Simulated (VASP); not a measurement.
## Ti: single point with PBE

Crystal: Ti.

```
CELL_PARAMETERS angstrom
2.93895 0.00000 0.00000
-1.46948 2.54521 0.00000
0.00000 0.00000 4.64930
ATOMIC_POSITIONS crystal
Ti 0.33333 0.66667 0.25000
Ti 0.66667 0.33333 0.75000
```

```
Program                : VASP 6.6.1
Task                   : single point
Functional             : PBE
Potentials or basis    : VASP PAW PBE potentials, release 64 (Ti_sv)
Cutoff                 : 500 eV
k mesh                 : 18 × 18 × 10
Occupations            : gaussian, width 0.1 eV
Spin                   : no spin polarisation
Dipole correction      : no
Further INCAR settings : ALGO = Normal; EDIFF = 1e-06; NBANDS = 19
```

```yaml
Pressure: -0.3 GPa
Band_gap_on_the_k_mesh: zero (bands 12 and 13 overlap by 1.10 eV)
```

Levels at points of the mesh, in eV from the Fermi level:
| k point | band 9 | band 10 | band 11 | band 12 | band 13 | band 14 | band 15 | band 16 |
| --- | --- | --- | --- | --- | --- | --- | --- | --- |
| (0.00, 0.00, 0.00) | -6.22 | -2.70 | 0.76 | 0.76 | 0.77 | 0.88 | 1.26 | 1.26 |
| (0.50, 0.00, 0.00) | -2.36 | -2.16 | -1.85 | -0.65 | 0.46 | 0.62 | 1.17 | 3.32 |
| (0.00, 0.00, 0.50) | -4.36 | -4.36 | 0.08 | 0.08 | 0.67 | 0.67 | 0.67 | 0.67 |
| (0.50, 0.00, 0.50) | -2.55 | -2.55 | -0.82 | -0.82 | 1.31 | 1.31 | 1.71 | 1.71 |

It took 2.3 min on 1 thread of Intel Xeon 8481C (shared host), peak memory 0.24 GiB.
